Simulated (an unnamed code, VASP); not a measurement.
CsCl in VASP and in the unnamed code

```xyz
2
Lattice="4.1571 0.0000 0.0000 0.0000 4.1571 0.0000 0.0000 0.0000 4.1571" Properties=species:S:1:pos:R:3 pbc="T T T"
Cs    0.0000    0.0000    0.0000
Cl    2.0785    2.0785    2.0785
```

Change from the starting cell: volume scaled by 1.025.

Alike in both runs: task single point; functional PBE; k mesh 6 × 6 × 6; occupations fermi-dirac, width 0.03 eV; no spin polarisation.

|  | VASP | unnamed code |
| --- | --- | --- |
| version | VASP 6.6.1 | unnamed code |
| potentials or method | VASP PAW PBE potentials, release 64 (Cs_sv, Cl), cutoff 500 eV | all-electron LAPW, scalar-relativistic |

The unnamed code gave:

```
gap on the k mesh at the Fermi level (eV) : 5.16
pressure (GPa)                            : 0.6
```

Which values does VASP return?

gap on the k mesh at the Fermi level (eV): 5.15; pressure (GPa): 0.6.

The unnamed code ran all-electron here, and VASP with PAW potentials.

Spin-orbit coupling is off throughout.
